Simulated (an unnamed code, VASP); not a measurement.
## CdS in VASP and in the unnamed code

```
Cd S
1.0
     1.93935   -3.77944   -0.00161
    -1.92296    0.00569   -6.40301
     5.81360    3.77714   -0.01740
Cd S
4 4
Cartesian
  2.9152 -1.8718 -5.5464
  4.8518 1.9079 -5.5537
  1.9538 -0.0076 -2.3407
  5.8307 -0.0102 -2.3512
  0.0122 0.0146 -4.0707
  3.8884 0.0132 -4.0805
  2.9035 -1.9051 -0.8732
  4.8409 1.8714 -0.8811
```

Change from the starting cell: cell x2, atoms moved at random (sigma 0.1 Å) and cell strained at random (1.5 %), then relaxed without symmetry.

Alike in both runs: functional PBE; k mesh 4 × 2 × 2; occupations gaussian, width 0.1 eV; no spin polarisation.

The unnamed code relaxed the structure, and its values are those at the end. VASP's run is a single point on that final structure, the one shown.

|  | VASP | unnamed code |
| --- | --- | --- |
| version | VASP 6.6.1 | unnamed code |
| potentials or method | VASP PAW PBE potentials, release 64 (Cd, S) | scalar-relativistic, plane waves, PAW |
| plane-wave cutoff (eV) | 520 | 420 |
| valence electrons in the cell | 72 | 104 |

```csv
,VASP,unnamed code,unnamed code less VASP
gap on the k mesh at the Fermi level (eV),0.75,0.75,+0.001
least direct gap on the mesh (eV),0.75,0.75,+0.001
pressure (GPa),0.4,0.0,-0.34
rms of the force components (eV/Å),0.004,0.005,+0.0011
```

With one functional, cell and mesh, what is left measures potentials, basis and numerics. VASP's potentials hold 72 valence electrons a cell and the unnamed code's 104, so a difference there can come from the potentials and not from the codes.

The k mesh is coarse, so the values compare programs but aren't converged.

Cost of the runs:

- unnamed code: 63 s of wall time on 1 thread of an Arm Neoverse V1, started by `dft run input.yaml --threads 1 --pin off --max-ram 2560MiB --backend cpu --events-out ev --progress --plain --runs-dir out`.

Each run was timed once on a shared host, so it is rough. The unnamed code's time covers its whole relaxation, of 5 steps. The unnamed code was a development build. These times show the scale of the cost.
